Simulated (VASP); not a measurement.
Wanted: the native input for a VASP 6.6.1 run.

* Task: single point
* Functional: PBE
* Potentials or basis: VASP PAW PBE potentials, release 64 (Be, Zn, S, O)
* Cutoff: 600 eV
* k mesh: 4 × 4 × 4
* Occupations: gaussian, width 0.2 eV
* Spin: no spin polarisation
* Dipole correction: no
* Further INCAR settings: ALGO = Normal; EDIFF = 1e-06; NBANDS = 29

The structure of Be2ZnSO3 lies in POSCAR:

```
Be2ZnSO3
1.0
    2.6257065918      1.5159524063      2.9726842356
   -2.6257065918      1.5159524063      2.9726842356
    0.0000000000     -3.0319048164      2.9726842336
Be Zn S O
2 1 1 3
Direct
    0.2554399986      0.2554399986      0.2554399986
    0.7445600014      0.7445600014      0.7445600014
    0.5000000000      0.5000000000      0.5000000000
    0.0000000000      0.0000000000      0.0000000000
    0.5000000000      0.5000000000      0.0000000000
    0.0000000000      0.5000000000      0.5000000000
    0.5000000000      0.0000000000      0.5000000000
```

The cell was generated, and may not be a known phase.

These files were run (other wordings do the same):

INCAR

```
SYSTEM = Be2ZnSO3
  PREC = Accurate
  ENCUT = 600
  EDIFF = 1E-6
  ISMEAR = 0
  SIGMA = 0.2
  LREAL = .False.
  LASPH = .True.
  NELM = 120
  ALGO = Normal
  ISIF = 2
  LWAVE = .False.
  LCHARG = .False.
  GGA = PE
  NBANDS = 29
  GGA_COMPAT = .False.
```

KPOINTS

```
Automatic mesh
0
Gamma
  4 4 4
  0 0 0
```

Potentials or basis: VASP PAW PBE potentials, release 64 (Be, Zn, S, O).

Launch:

```sh
$ cat potpaw_PBE.64/Be/POTCAR potpaw_PBE.64/Zn/POTCAR potpaw_PBE.64/S/POTCAR potpaw_PBE.64/O/POTCAR > POTCAR
$ mpirun -np 1 vasp_std > vasp.out
```

Results of the run:

```
Pressure               : 0.4 GPa
Largest force          : 0.061 eV/Å
Band gap on the k mesh : zero (bands 20 and 21 overlap by 0.96 eV)
```

Caveat: the k points lie up to 0.39 Å⁻¹ apart, too coarse for converged energies and pressures of a metal.

It took 28 s on 1 thread of Intel Xeon 8481C, with other jobs on the host, peak memory 0.21 GiB.
